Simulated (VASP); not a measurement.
HfO2, 24 atoms in the cell. The typed cell holds 24 atoms: a = 7.565 Å, b = 7.565 Å, c = 7.565 Å, α = 60.00°, β = 60.00°, γ = 60.00°. 

| Item | Value |
| --- | --- |
| Program | VASP 6.6.1 |
| Task | single point |
| Functional | PBE |
| Potentials or basis | VASP PAW PBE potentials, release 64 (Hf_pv, O) |
| Cutoff | 520 eV |
| k mesh | 2 × 2 × 2 |
| Occupations | gaussian, width 0.05 eV |
| Spin | no spin polarisation |
| Dipole correction | no |
| Further INCAR settings | LREAL = Auto; ALGO = Normal; EDIFF = 1e-07; NBANDS = 106 |

Potentials or basis: VASP PAW PBE potentials, release 64 (Hf_pv, O).

Launch:

```sh
$ cat potpaw_PBE.64/Hf_pv/POTCAR potpaw_PBE.64/O/POTCAR > POTCAR
$ mpirun -np 1 vasp_std > vasp.out
```

Hardware: 1 thread of Intel Xeon 8259CL, with other jobs on the host.

Q: Estimate the wall time of this run.

A: Wall time 15 min on 1 thread of Intel Xeon 8259CL, with other jobs on the host, peak memory 0.51 GiB. Counts: scf iterations 20, k points 8.
